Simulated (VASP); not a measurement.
Write the native input for VASP 6.6.1 that does the following.

```yaml
Task: single point
Functional: PBE
Potentials_or_basis: VASP PAW PBE potentials, release 64 (Ho_3, Te, I), 4f in core
Cutoff: 500 eV
k_mesh: 6 × 6 × 4
Occupations: gaussian, width 0.1 eV
Spin: no spin polarisation
Dipole_correction: no
Further_INCAR_settings: ALGO = Normal; EDIFF = 1e-06; NBANDS = 18
```

The structure of HoTeI lies in POSCAR:

```
HoTeI
1.0
    5.5720645896      0.0000000034      0.0000000000
   -2.7860322977      4.8255494844      0.0000000000
    0.0000000000      0.0000000000      3.4268548033
Ho Te I
1 1 1
Direct
    0.6666666667      0.3333333333      0.0000000000
    0.0000000000      0.0000000000      0.5000000000
    0.3333333333      0.6666666667      0.5000000000
```

The cell was generated, and may not be a known phase.

The input as run:

INCAR

```
SYSTEM = HoTeI
PREC     = Accurate       ! precision mode
ENCUT    = 500            ! plane-wave cutoff, eV
EDIFF    = 1E-6           ! SCF threshold, eV
ISMEAR   = 0              ! smearing method
SIGMA    = 0.1            ! smearing width, eV
LREAL    = .FALSE.        ! projectors in reciprocal space
LASPH    = .TRUE.         ! aspherical terms in the spheres
NELM     = 200            ! most SCF steps
ALGO     = Normal         ! electronic algorithm
ISIF     = 2              ! what is computed and relaxed
LWAVE    = .FALSE.        ! write WAVECAR
LCHARG   = .FALSE.        ! write CHGCAR
GGA      = PE             ! functional
NBANDS   = 18             ! bands
GGA_COMPAT= .FALSE.      
LMAXMIX  = 6              ! l up to which the mixer works
```

KPOINTS

```
Automatic mesh
0
G
  6 6 4
  0 0 0
```

Potentials or basis: VASP PAW PBE potentials, release 64 (Ho_3, Te, I), 4f in core.

Run with:

```bash
$ cat potpaw_PBE.64/Ho_3/POTCAR potpaw_PBE.64/Te/POTCAR potpaw_PBE.64/I/POTCAR > POTCAR
$ mpirun -np 1 vasp_std > vasp.out
```

It gave:

- Pressure: 0.1 GPa
- Band gap on the k mesh: zero (bands 11 and 12 overlap by 0.32 eV)

Caveat: the k points lie up to 0.46 Å⁻¹ apart; spin-orbit coupling is left out, which moves the levels of the heavy elements; the 4f electrons are frozen in the core, so they carry no moment and show no levels; the run has no spin polarisation.

Run time: 18 s on 1 thread of AMD EPYC 9R45 96-Core Processor (Zen 5) (shared host), peak memory 0.2 GiB.
